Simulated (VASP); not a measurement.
Wanted: the native input for a VASP 6.6.1 run.

| Quantity | Value |
| --- | --- |
| Task | relaxation of the atoms |
| Functional | PBE0 |
| Potentials or basis | VASP PAW PBE potentials, release 64 (H) |
| Cutoff | 520 eV |
| k mesh | 1 × 1 × 1 |
| Occupations | gaussian, width 0.01 eV |
| Spin | no spin polarisation |
| Dipole correction | no |
| Grid for exact exchange (PRECFOCK) | Normal |
| Further INCAR settings | ALGO = Normal; EDIFF = 1e-07; IBRION = 2; EDIFFG = -0.01; NSW = 80 |
| Share of exact exchange | 0.25 |

H2, in a box:

```
H
1.0
    12.00000    0.00000    0.00000
     0.00000   12.50000    0.00000
     0.00000    0.00000   13.00000
H
2
Direct
  0.45000 0.47000 0.47113
  0.45000 0.47000 0.52887
```

These files were run (other wordings do the same):

POSCAR

```
H
1.0
   12.0000000000      0.0000000000      0.0000000000
    0.0000000000     12.5000000000      0.0000000000
    0.0000000000      0.0000000000     13.0000000000
H
2
Direct
    0.4500000000      0.4700000000      0.4711284794
    0.4500000000      0.4700000000      0.5288715206
```

INCAR.step1

```
  ALGO = Normal
  EDIFF = 1E-5
  ENCUT = 520
  GGA = PE
  ISMEAR = 0
  LASPH = T
  LCHARG = F
  LREAL = F
  LWAVE = T
  NBANDS = 8
  NELM = 100
  PREC = Accurate
  SIGMA = 0.01
```

INCAR.step2

```
  AEXX = 0.25
  ALGO = Normal
  EDIFF = 1E-7
  EDIFFG = -0.01
  ENCUT = 520
  GGA = PE
  IBRION = 2
  ISIF = 2
  ISMEAR = 0
  ISTART = 1
  LASPH = T
  LCHARG = F
  LHFCALC = T
  LREAL = F
  LWAVE = F
  NELM = 100
  NSW = 80
  PREC = Accurate
  PRECFOCK = Normal
  SIGMA = 0.01
```

KPOINTS

```
k-points
0
Gamma
  1 1 1
```

Potentials or basis: VASP PAW PBE potentials, release 64 (H).

Launch:

```sh
$ cat potpaw_PBE.64/H/POTCAR > POTCAR
$ cp INCAR.step1 INCAR
$ mpirun -np 1 vasp_gam > vasp.out
$ cp INCAR.step2 INCAR
$ mpirun -np 1 vasp_gam > vasp.out
```

It gave:

```yaml
Energy_gained_by_relaxing: 0.3 meV/atom
Ionic_steps: 3
Gap_between_the_frontier_levels: 11.94 eV
```

It took 4 min on 1 thread of Intel(R) Xeon(R) 6975P-C (Granite Rapids), on a shared host, peak memory 1.4 GiB.
